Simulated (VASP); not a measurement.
In3As: relaxation of cell and atoms with PBE

Crystal: In3As.

```
As In
1.0
     5.10000    0.00000    0.00000
     0.00000    5.10000    0.00000
     0.00000    0.00000    5.10000
As In
1 3
Direct
  0.00000 0.00000 0.00000
  0.50000 0.00000 0.00000
  0.00000 0.00000 0.50000
  0.00000 0.50000 0.00000
```

```yaml
Program: VASP 6.6.1
Task: relaxation of cell and atoms
Functional: PBE
Potentials_or_basis: VASP PAW PBE potentials, release 64 (As, In_d)
Cutoff: 500 eV
k_mesh: 4 × 4 × 4
Occupations: methfessel-paxton, width 0.02 eV
Spin: no spin polarisation
Dipole_correction: no
Further_INCAR_settings: ALGO = Normal; EDIFF = 1e-07; IBRION = 2; EDIFFG = -0.02; NSW = 80; ISIF = 3
```

The relaxed volume is 46.85 Å³/atom and the relaxed cell is a = 5.723 Å, b = 5.723 Å, c = 5.723 Å, α = 90.00°, β = 90.00°, γ = 90.00°. The space group after relaxing (to 0.1 Å) is Pm-3m (No. 221). The energy gained by relaxing is 423.7 meV/atom, the ionic steps are 3 and the pressure after relaxing is 0.0 GPa. The band gap on the k mesh is zero (bands 22 and 23 overlap by 1.59 eV).

Step by step:
```tsv
step	energy change (eV)	largest force (eV/Å)	pressure (GPa)	volume (Å³)
1	0.0000	0.0000	12.78	132.65
2	-1.6931	0.0000	-0.25	190.20
3	-1.6949	0.0000	0.05	187.41
```

Final structure:
```xyz
4
Lattice="5.7227 0.0000 0.0000 0.0000 5.7227 0.0000 0.0000 0.0000 5.7227" Properties=species:S:1:pos:R:3 pbc="T T T"
As    0.0000    0.0000    0.0000
In    2.8613    0.0000    0.0000
In    0.0000    0.0000    2.8613
In    0.0000    2.8613    0.0000
```

Levels at points of the mesh, in eV from the Fermi level:
```
           k point  band 19  band 20  band 21  band 22  band 23  band 24  band 25  band 26
(0.00, 0.00, 0.00)    -3.43    -3.19    -3.19    -3.19     2.39     2.39     2.39     2.89
(0.50, 0.00, 0.00)    -3.34    -2.98    -2.98     1.24     1.40     1.40     1.61     1.81
(0.50, 0.50, 0.00)    -3.43    -2.78    -0.79     1.57     1.57     1.66     1.66     1.80
(0.50, 0.50, 0.50)    -5.29    -0.58    -0.58    -0.58     1.85     1.85     1.85     3.18
```

Run time: 110 s on 1 thread of Intel Xeon 8481C, on a shared host, peak memory 0.25 GiB.

Caveat: the volume moved by over 15 % at a fixed basis, so the end points are rough; spin-orbit coupling is left out, which moves the levels of the heavy elements.
